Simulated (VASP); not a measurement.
# Rh (P1) in VASP: further runs

Rh is run at these levels: PBE; tasks: single point.

Everything below comes from runs of VASP 6.6.1. Logs are shortened: lines on timing, memory, paths and dates and some standing lists are left out, and cuts for length are marked.

### Step 1. The cell of the first run

The typed cell holds 8 atoms: a = 5.376 Å, b = 5.376 Å, c = 5.376 Å, α = 60.00°, β = 60.00°, γ = 60.00°.

### Step 2. Single point, PBE

INCAR

```
PREC     = Accurate       # precision mode
ENCUT    = 400            # plane-wave cutoff, eV
EDIFF    = 1E-6           # SCF threshold, eV
ISMEAR   = -1             # smearing method
SIGMA    = 0.15           # smearing width, eV
LREAL    = F              # projectors in reciprocal space
LASPH    = T              # aspherical terms in the spheres
NELM     = 120            # most SCF steps
ALGO     = Normal         # electronic algorithm
ISIF     = 2              # what is computed and relaxed
LWAVE    = F              # write WAVECAR
LCHARG   = F              # write CHGCAR
GGA      = PE             # functional
NBANDS   = 70             # bands
GGA_COMPAT= F
```

KPOINTS

```
Automatic mesh
0
Gamma
  2 2 2
```

POSCAR

```
Rh
1.0
    0.0000000000      3.8014880000      3.8014880000
    3.8014880000      0.0000000000      3.8014880000
    3.8014880000      3.8014880000      0.0000000000
Rh
8
Direct
    0.0019856698     -0.0032493855      0.0046748799
    0.0013376341      0.0013342144      0.5010972019
    0.0097238239      0.4961575573     -0.0071258939
    0.0001958444      0.4998270414      0.4982145149
    0.4969372519      0.0017190637     -0.0015930604
    0.4991875550     -0.0056163534      0.5044068270
    0.4979143693      0.5010084209      0.0006611885
    0.4941845141      0.5089618855      0.5011883505
```

Potentials or basis: VASP PAW PBE potentials, release 64 (Rh_pv).

Command:

```console
cat potpaw_PBE.64/Rh_pv/POTCAR > POTCAR
mpirun -np 1 vasp_std > vasp.out
```

OUTCAR:

```text
PREC = Accurate
   ENCUT = 400
   EDIFF = 1E-6
   ISMEAR = -1
   LREAL = F
   LASPH = T
   NELM = 120
   ISIF = 2
   GGA = PE

 ion  position               nearest neighbor table
   1  0.002  0.997  0.005-   5 2.66   4 2.66   7 2.67   3 2.67   2 2.68   6 2.68   6 2.69   2 2.70
                             3 2.70   7 2.71   4 2.71   5 2.72
   2  0.001  0.001  0.501-   8 2.65   6 2.67   4 2.67   1 2.68   3 2.68   5 2.68   5 2.69   3 2.70
                             1 2.70   4 2.71   6 2.71   8 2.73
   3  0.010  0.496  0.993-   8 2.62   5 2.64   7 2.66   1 2.67   4 2.68   2 2.68   2 2.70   4 2.70
                             1 2.70   7 2.72   5 2.74   8 2.75
   4  0.000  0.500  0.498-   1 2.66   2 2.67   7 2.68   3 2.68   6 2.68   8 2.69   8 2.69   6 2.70
                             7 2.70   3 2.70   2 2.71   1 2.71
   5  0.497  0.002  0.998-   3 2.64   1 2.66   6 2.67   8 2.68   7 2.68   2 2.68   2 2.69   7 2.69
                             8 2.70   6 2.71   1 2.72   3 2.74
   6  0.499  0.994  0.504-   8 2.63   7 2.66   2 2.67   5 2.67   4 2.68   1 2.68   1 2.69   4 2.70
                             5 2.71   2 2.71   7 2.72   8 2.74
   7  0.498  0.501  0.001-   3 2.66   6 2.66   1 2.67   8 2.67   4 2.68   5 2.68   5 2.69   4 2.70
                             8 2.70   1 2.71   6 2.72   3 2.72
   8  0.494  0.509  0.501-   3 2.62   6 2.63   2 2.65   7 2.67   5 2.68   4 2.69   4 2.69   5 2.70
                             7 2.70   2 2.73   6 2.74   3 2.75

  LATTYP: Found a face centered cubic cell.
 ALAT       =     7.6029760000

  Lattice vectors:

 A1 = (   0.0000000000,   3.8014880000,   3.8014880000)
 A2 = (   3.8014880000,   0.0000000000,   3.8014880000)
 A3 = (   3.8014880000,   3.8014880000,   0.0000000000)

Analysis of symmetry for initial positions (statically):
=====================================================================
 Subroutine PRICEL returns:
 Original cell was already a primitive cell.

 Routine SETGRP: Setting up the symmetry group for a
 face centered cubic supercell.

 Subroutine GETGRP returns: Found  1 space group operations
 (whereof  1 operations were pure point group operations)
 out of a pool of 48 trial point group operations.

The static configuration has the point symmetry C_1 .

Analysis of symmetry for dynamics (positions and initial velocities):
=====================================================================
 Subroutine PRICEL returns:
 Original cell was already a primitive cell.

 Routine SETGRP: Setting up the symmetry group for a
 face centered cubic supercell.

 Subroutine GETGRP returns: Found  1 space group operations
 (whereof  1 operations were pure point group operations)
 out of a pool of 48 trial point group operations.

The dynamic configuration has the point symmetry C_1 .

 Subroutine INISYM returns: Found  1 space group operations
 (whereof  1 operations are pure point group operations),
 and found     1 'primitive' translations

----------------------------------------------------------------------------------------

                                     Primitive cell

  volume of cell :     109.8730

  direct lattice vectors                    reciprocal lattice vectors
     0.000000000  3.801488000  3.801488000    -0.131527444  0.131527444  0.131527444
     3.801488000  0.000000000  3.801488000     0.131527444 -0.131527444  0.131527444
     3.801488000  3.801488000  0.000000000     0.131527444  0.131527444 -0.131527444

  length of vectors
     5.376115887  5.376115887  5.376115887     0.227812216  0.227812216  0.227812216

  position of ions in fractional coordinates (direct lattice)
     0.001985670  0.996750615  0.004674880
     0.001337634  0.001334214  0.501097202
     0.009723824  0.496157557  0.992874106
     0.000195844  0.499827041  0.498214515
     0.496937252  0.001719064  0.998406940
     0.499187555  0.994383647  0.504406827
     0.497914369  0.501008421  0.000661188
     0.494184514  0.508961885  0.501188351

  ion indices of the primitive-cell ions
   primitive index   ion index
                 1           1
                 2           2
                 3           3
                 4           4
                 5           5
                 6           6
                 7           7
                 8           8

----------------------------------------------------------------------------------------

 KPOINTS: Automatic mesh

Automatic generation of k-mesh.
 Grid dimensions read from file:
 generate k-points for:    2    2    2

 Generating k-lattice:

  Cartesian coordinates                     Fractional coordinates (reciprocal lattice)
    -0.065763722  0.065763722  0.065763722     0.500000000  0.000000000  0.000000000
     0.065763722 -0.065763722  0.065763722     0.000000000  0.500000000  0.000000000
     0.065763722  0.065763722 -0.065763722     0.000000000  0.000000000  0.500000000

  Length of vectors
     0.113906108  0.113906108  0.113906108

[... 37 lines left out ...]
   LREAL  =      F    real-space projection
   EDIFFG = 0.1E-04   stopping-criterion for IOM
   NSW    =      0    number of steps for IOM
   IBRION =     -1    ionic relax: 0-MD 1-quasi-New 2-CG
   NFREE  =      0    steps in history (QN), initial steepest desc. (CG)
   ISIF   =      2    stress and relaxation
   ISYM   =      2    0-nonsym 1-usesym 2-fastsym
   POTIM  = 0.5000    time-step for ionic-motion
   TEBEG  =    0.0;   TEEND  =   0.0 temperature during run
   PSTRESS=    0.0 pullay stress
   NELECT =     120.0000    total number of electrons
   NUPDOWN=      -1.0000    fix difference up-down
   EMIN   =  10.00;   EMAX   =-10.00  energy-range for DOS
   EFERMI =   0.00;   METHOD = LEGACY
   ISMEAR =    -1;   SIGMA  =   0.15  broadening in eV -4-tet -1-fermi 0-gaus
   EFERMI_NEDOS =   21; number of points for ismear=-14 and -15
   IALGO  =     38    algorithm
   IMIX   =      4    mixing-type and parameters
     AMIX     =   0.40;   BMIX     =  1.00
     AMIX_MAG =   1.60;   BMIX_MAG =  1.00
  volume/ion in A,a.u.               =      13.73        92.68
  Fermi-wavevector in a.u.,A,eV,Ry     =   1.685925  3.185937 38.672433  2.842344
  Thomas-Fermi vector in A             =   2.768682
   LORBIT       =      0    0 simple, 1 ext, 2 COOP (PROOUT), +10 PAW based schemes
   GGA     = PE    functional components
   LHFCALC =     F    Hartree Fock is set to
   AEXX    =    0.0000 exact exchange contribution
   IVDW    =     0    specifies the selected vdW correction
   LEPSILON=     F    determine dielectric tensor
   LRPA    =     F    only Hartree local field effects (RPA)
 non-spin polarized calculation
  energy-cutoff  :      400.00
  volume of cell :      109.87
 maximum number of plane-waves:      2012
 NGX is ok and might be reduce to    36

 number of electron     120.0000019 magnetization

 Free energy of the ion-electron system (eV)
  ---------------------------------------------------
  ext. energy  EPLUGINS =         0.00000000
  ---------------------------------------------------
  free energy    TOTEN  =       -61.49008424 eV

  energy without entropy =      -61.25515664  energy(sigma->0) =      -61.37262044

 E-fermi :  12.0193     XC(G=0): -14.0223

 val. band max:       11.7495141973   @ k =   0.0000   0.5000   0.5000
 cond. band min:      12.4960738779   @ k =   0.0000   0.0000   0.0000
 fundamental gap:      0.7465596806
 Fermi energy:        12.0192735554

 k-point     1 :       0.0000    0.0000    0.0000
  band No.  band energies     occupation
      1     -35.1319      2.00000
      2     -35.1316      2.00000
      3     -35.1297      2.00000
      4     -35.1291      2.00000
      5     -35.0883      2.00000
      6     -35.0870      2.00000
[... 62 lines left out ...]
     69      13.0004      0.00288
     70      15.2117      0.00000

 k-point     2 :       0.5000    0.0000    0.0000
  band No.  band energies     occupation
      1     -35.0146      2.00000
      2     -35.0116      2.00000
      3     -35.0096      2.00000
      4     -35.0019      2.00000
      5     -34.9997      2.00000
      6     -34.9982      2.00000
[... 430 lines left out ...]
 k-point     8 :       0.5000    0.0000    0.5000
  band No.  band energies     occupation
      1     -34.9319      2.00000
      2     -34.9304      2.00000
      3     -34.9238      2.00000
      4     -34.9195      2.00000
      5     -34.8874      2.00000
      6     -34.8863      2.00000
[... 62 lines left out ...]
     69      15.0352      0.00000
     70      15.0490      0.00000

------------------------ aborting loop because EDIFF is reached ----------------------------------------

  FORCE on cell =-STRESS in cart. coord.  units (eV):
  Direction    XX          YY          ZZ          XY          YZ          ZX
  --------------------------------------------------------------------------------------
  -------------------------------------------------------------------------------------
  Total       -0.9177353     -0.9948531     -0.8966117     -0.0792611      0.0175582     -0.0099209
  in kB      -13.3824972    -14.5070351    -13.0744710     -1.1557927      0.2560348     -0.1446672
  external PRESSURE =     -13.6546678 kB  Pullay stress =       0.0000000 kB

 VOLUME and BASIS-vectors are now :
 -----------------------------------------------------------------------------
  energy-cutoff  :      400.00
  volume of cell :      109.87
      direct lattice vectors                 reciprocal lattice vectors
     0.000000000  3.801488000  3.801488000    -0.131527444  0.131527444  0.131527444
     3.801488000  0.000000000  3.801488000     0.131527444 -0.131527444  0.131527444
     3.801488000  3.801488000  0.000000000     0.131527444  0.131527444 -0.131527444

 POSITION                                       TOTAL-FORCE (eV/Angst)
 -----------------------------------------------------------------------------------
      3.80691      0.02532      3.79668        -0.075222     -0.612375     -0.060862
      1.90999      1.91000      0.01016         0.019191     -0.358140     -0.255587
      5.66054      3.81136      1.92310         1.103794     -0.358770     -0.599632
      3.79404      1.89470      1.90083         0.146794      0.215722     -0.070823
      3.80197      5.68453      1.89564        -0.095656      0.601814      0.290703
      5.69763      3.81515      5.67779         0.309163     -0.305443      0.742617
      1.90709      1.89533      3.79739        -0.212187      0.459472      0.087143
      3.84007      3.78390      3.81345        -1.195876      0.357719     -0.133558
 -----------------------------------------------------------------------------------
    total drift:                               -0.000025     -0.000084      0.000148

  FREE ENERGIE OF THE ION-ELECTRON SYSTEM (eV)
  ---------------------------------------------------
  free  energy   TOTEN  =       -61.4900842418 eV

  energy  without entropy=      -61.2551566393  energy(sigma->0) =      -61.37262044
```

Run time: 60 s. Hardware: 1 thread of Intel Xeon 8259CL, shared host; peak memory 0.21 GiB.

Results:

```yaml
Free_energy: -61.4901 eV
Pressure: -1.4 GPa
Largest_force: 1.306 eV/Å
Band_gap_on_the_k_mesh: zero (bands 60 and 61 overlap by 1.75 eV)
```

Forces on the atoms (eV/Å):
```
Rh  -0.075 -0.612 -0.061
Rh   0.019 -0.358 -0.256
Rh   1.104 -0.359 -0.600
Rh   0.147  0.216 -0.071
Rh  -0.096  0.602  0.291
Rh   0.309 -0.305  0.743
Rh  -0.212  0.459  0.087
Rh  -1.196  0.358 -0.134
```

Levels at points of the mesh, in eV from the Fermi level:
```
           k point  band 57  band 58  band 59  band 60  band 61  band 62  band 63  band 64
(0.00, 0.00, 0.00)     0.52     0.53     0.53     0.64     0.65     0.68     0.68     0.95
(0.50, 0.00, 0.00)    -0.94    -0.92    -0.83    -0.80     0.63     0.63     0.64     0.66
(0.00, 0.50, 0.00)    -0.94    -0.87    -0.86    -0.81     0.63     0.64     0.65     0.65
(0.00, 0.00, 0.50)    -0.93    -0.89    -0.86    -0.82     0.63     0.64     0.65     0.65
(0.50, 0.50, 0.50)    -0.93    -0.91    -0.83    -0.81     0.63     0.64     0.65     0.65
(0.50, 0.50, 0.00)    -1.27    -1.25    -1.22    -1.15    -1.09    -0.99    -0.32    -0.30
(0.00, 0.50, 0.50)    -1.26    -1.25    -1.18    -1.12    -1.12    -1.05    -0.35    -0.27
(0.50, 0.00, 0.50)    -1.25    -1.24    -1.18    -1.15    -1.10    -1.05    -0.34    -0.28
```

Caveat: the k points lie up to 0.72 Å⁻¹ apart, too coarse for converged energies and pressures of a metal; forces of over 1 eV/Å act on the atoms, so gaps and moduli don't describe the material at rest.

### Step 3. Single point, PBE

This run uses another cell than the first one, of 13.79 Å³/atom.

INCAR

```
SYSTEM = Rh
  ALGO = Normal
  EDIFF = 1E-6
  ENCUT = 400
  GGA = PE
  GGA_COMPAT = .FALSE.
  ISIF = 2
  ISMEAR = -1
  LASPH = .TRUE.
  LCHARG = .FALSE.
  LREAL = .FALSE.
  LWAVE = .FALSE.
  NBANDS = 70
  NELM = 120
  PREC = Accurate
  SIGMA = 0.15
```

KPOINTS

```
k-points
0
G
  2 2 2
  0 0 0
```

POSCAR

```
Rh
1.0
    0.0000000000      3.8070320000      3.8070320000
    3.8070320000      0.0000000000      3.8070320000
    3.8070320000      3.8070320000      0.0000000000
Rh
8
Direct
    0.0025887621     -0.0063223792      0.0103964190
    0.0024118526      0.0041869887      0.5012973361
    0.0154806947      0.4942578628     -0.0116186310
    0.0007987850      0.4984079461      0.4970483568
    0.4960630749      0.0026745244     -0.0038124187
    0.4991884754     -0.0104000965      0.5069514782
    0.4957449793      0.5020564576     -0.0000115576
    0.4888536529      0.5149818809      0.5025154766
```

Potentials or basis: VASP PAW PBE potentials, release 64 (Rh_pv).

Command:

```console
cat potpaw_PBE.64/Rh_pv/POTCAR > POTCAR
mpirun -np 1 vasp_std > vasp.out
```

Wall time 70 s (1 thread of Intel Xeon 8259CL, shared host); peak memory 0.2 GiB.

Results (log left out):

```yaml
Free_energy: -61.3120 eV
Pressure: -1.7 GPa
Largest_force: 2.138 eV/Å
Band_gap_on_the_k_mesh: zero (bands 60 and 61 overlap by 1.69 eV)
```

Forces on the atoms (eV/Å):
```
Rh  -0.255 -1.143  0.062
Rh  -0.083 -0.536 -0.617
Rh   1.736 -0.600 -1.014
Rh   0.386  0.336 -0.079
Rh  -0.052  0.950  0.376
Rh   0.628 -0.505  1.247
Rh  -0.306  0.915  0.139
Rh  -2.054  0.583 -0.114
```

Stress tensor (GPa, compression positive):
```
-1.65 -0.26  0.01
-0.26 -1.99  0.07
 0.01  0.07 -1.46
```

Levels at points of the mesh, in eV from the Fermi level:
```tsv
k point	band 57	band 58	band 59	band 60	band 61	band 62	band 63	band 64
(0.00, 0.00, 0.00)	0.51	0.51	0.52	0.64	0.67	0.71	0.72	0.93
(0.50, 0.00, 0.00)	-0.96	-0.93	-0.78	-0.73	0.60	0.61	0.62	0.66
(0.00, 0.50, 0.00)	-0.97	-0.86	-0.84	-0.76	0.60	0.63	0.64	0.64
(0.00, 0.00, 0.50)	-0.94	-0.89	-0.83	-0.76	0.62	0.62	0.64	0.64
(0.50, 0.50, 0.50)	-0.97	-0.92	-0.79	-0.73	0.61	0.62	0.64	0.65
(0.50, 0.50, 0.00)	-1.31	-1.26	-1.16	-1.11	-1.02	-0.88	-0.31	-0.27
(0.00, 0.50, 0.50)	-1.26	-1.22	-1.16	-1.08	-1.05	-0.97	-0.36	-0.23
(0.50, 0.00, 0.50)	-1.24	-1.20	-1.18	-1.12	-1.05	-0.97	-0.35	-0.24
```

Caveat: the k points lie up to 0.71 Å⁻¹ apart, too coarse for converged energies and pressures of a metal; forces of over 1 eV/Å act on the atoms, so gaps and moduli don't describe the material at rest.

### Step 4. Single point, PBE

This run uses another cell than the first one, of 13.97 Å³/atom.

INCAR

```
ALGO = Normal ; EDIFF = 1E-6
ENCUT = 400 ; GGA = PE
GGA_COMPAT = F ; ISIF = 2
ISMEAR = -1 ; LASPH = T
LCHARG = T ; LELF = T
LREAL = F ; LVHAR = T
LWAVE = F ; NBANDS = 70
NELM = 120 ; PREC = Accurate
SIGMA = 0.15
```

KPOINTS

```
k-points
0
Gamma
  2 2 2
```

POSCAR

```
Rh
1.0
    0.0000000000      3.8233080000      3.8233080000
    3.8233080000      0.0000000000      3.8233080000
    3.8233080000      3.8233080000      0.0000000000
Rh
8
Direct
    0.0000597650     -0.0085139623      0.0149063324
    0.0025419087      0.0046508155      0.5019756452
    0.0169170258      0.4939379720     -0.0139680089
    0.0014933403      0.4977136291      0.4961024589
    0.4960781344      0.0027676295     -0.0051116729
    0.4990879626     -0.0119422762      0.5081735502
    0.4946567214      0.5017050680     -0.0004710580
    0.4866569735      0.5174711271      0.5021045911
```

Command:

```console
cat potpaw_PBE.64/Rh_pv/POTCAR > POTCAR
mpirun -np 1 vasp_std > vasp.out
```

Run time: 63 s. Hardware: 1 thread of Intel Xeon 8259CL, shared host; peak memory 0.2 GiB.

Results (log left out):

- Free energy: -61.2084 eV
- Pressure: -4.6 GPa
- Largest force: 2.353 eV/Å
- Band gap on the k mesh: zero (bands 60 and 61 overlap by 1.63 eV)

Forces in eV/Å, atoms in the order of the input:
```
Rh  -0.438 -1.259  0.389
Rh  -0.125 -0.615 -0.658
Rh   1.854 -0.565 -1.165
Rh   0.488  0.360 -0.189
Rh   0.038  0.964  0.286
Rh   0.696 -0.587  1.260
Rh  -0.270  0.994  0.189
Rh  -2.242  0.708 -0.112
```

Stress tensor (GPa, compression positive):
```
-4.53 -0.27  0.01
-0.27 -4.93  0.01
 0.01  0.01 -4.25
```

Levels at points of the mesh, in eV from the Fermi level:
```csv
k point,band 56,band 57,band 58,band 59,band 60,band 61,band 62,band 63,band 64,band 65
"(0.00, 0.00, 0.00)",0.49,0.49,0.50,0.51,0.63,0.68,0.72,0.74,0.91,0.92
"(0.50, 0.00, 0.00)",-1.32,-0.95,-0.90,-0.75,-0.70,0.57,0.59,0.61,0.65,0.65
"(0.00, 0.50, 0.00)",-1.36,-0.97,-0.85,-0.80,-0.70,0.58,0.61,0.62,0.63,0.63
"(0.00, 0.00, 0.50)",-1.41,-0.93,-0.87,-0.80,-0.73,0.60,0.61,0.63,0.63,0.64
"(0.50, 0.50, 0.50)",-1.41,-0.97,-0.91,-0.74,-0.67,0.59,0.60,0.62,0.64,0.65
"(0.50, 0.50, 0.00)",-1.42,-1.30,-1.24,-1.11,-1.06,-0.97,-0.81,-0.29,-0.25,0.93
"(0.00, 0.50, 0.50)",-1.39,-1.24,-1.19,-1.11,-1.03,-1.00,-0.91,-0.35,-0.21,0.92
"(0.50, 0.00, 0.50)",-1.42,-1.23,-1.16,-1.14,-1.07,-0.99,-0.92,-0.33,-0.23,0.92
```

Caveat: the k points lie up to 0.71 Å⁻¹ apart, too coarse for converged energies and pressures of a metal; forces of over 1 eV/Å act on the atoms, so gaps and moduli don't describe the material at rest.

### Step 5. Summary

| cell | gap on the mesh (eV) | pressure (GPa) | largest force (eV/Å) |
| --- | --- | --- | --- |
| a = 5.376 Å, angles 60.0°, 8 atoms, atomic positions A | none | -1.4 | 1.31 |
| a = 5.384 Å, angles 60.0°, 8 atoms, atomic positions B | none | -1.7 | 2.14 |
| a = 5.407 Å, angles 60.0°, 8 atoms, atomic positions C | none | -4.6 | 2.35 |

Alike in all rows: task single point; level PBE; potentials or basis VASP PAW PBE potentials, release 64 (Rh_pv); no spin polarisation; k mesh 2 × 2 × 2; cutoff (eV) 400; smearing fermi-dirac 0.15 eV.

Caveats: all runs use coarse meshes; forces of over 1 eV/Å act on the atoms, so gaps and moduli don't describe the material at rest.

Absolute energies hang on the potentials; compare differences alone.

The gap in the log of VASP goes by the Fermi energy; the results here count the filled bands.